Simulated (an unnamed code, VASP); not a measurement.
**ZrAgAu in VASP and in the unnamed code**

```
Zr Ag Au
1.0
    -1.81341    1.81341    4.48519
     1.81341   -1.81341    4.48519
     1.81341    1.81341   -4.48519
Zr Ag Au
1 1 1
Cartesian
  0.0000 0.0000 0.0000
  0.0000 0.0000 2.9753
  0.0000 0.0000 5.9951
```

Alike in both runs: task relaxation of cell and atoms; functional PBEsol; k mesh 8 × 8 × 8; occupations gaussian, width 0.1 eV; no spin polarisation.

|  | VASP | unnamed code |
| --- | --- | --- |
| version | VASP 6.6.1 | unnamed code |
| potentials or method | VASP PAW PBE potentials, release 64 (Zr_sv, Ag, Au) | scalar-relativistic, plane waves, PAW |
| plane-wave cutoff (eV) | 600 | 420 |
| valence electrons in the cell | 34 | 50 |

|  | VASP | unnamed code | unnamed code less VASP |
| --- | --- | --- | --- |
| gap on the k mesh at the Fermi level, each at its own relaxed structure (eV) | none | none | - |
| relaxed volume (Å³/atom) | 18.25 | 18.25 | 0.000 |
| relaxed length of the cell vector where the two differ most in proportion (Å) | 5.048 | 5.050 | +0.0023 |

VASP's potentials were made for PBE, not for PBEsol. A gap of «none» marks a metal or a gap that the smearing closes. VASP's potentials hold 34 valence electrons a cell and the unnamed code's 50, so a difference there can come from the potentials and not from the codes.

Neither program's run includes spin-orbit coupling.

Run times:

- unnamed code: 29 s of wall time on 1 thread of an Intel Xeon 6975P-C (Granite Rapids), started by `dft run input.yaml --threads 1 --pin off --max-ram 3072MiB --backend cpu --events-out ev --progress --plain --runs-dir out`.

Each run was timed once on a host shared with other jobs, which can slow it. The unnamed code's time covers its whole relaxation, of 6 steps. The unnamed code was a development build. These times show the scale of the cost.
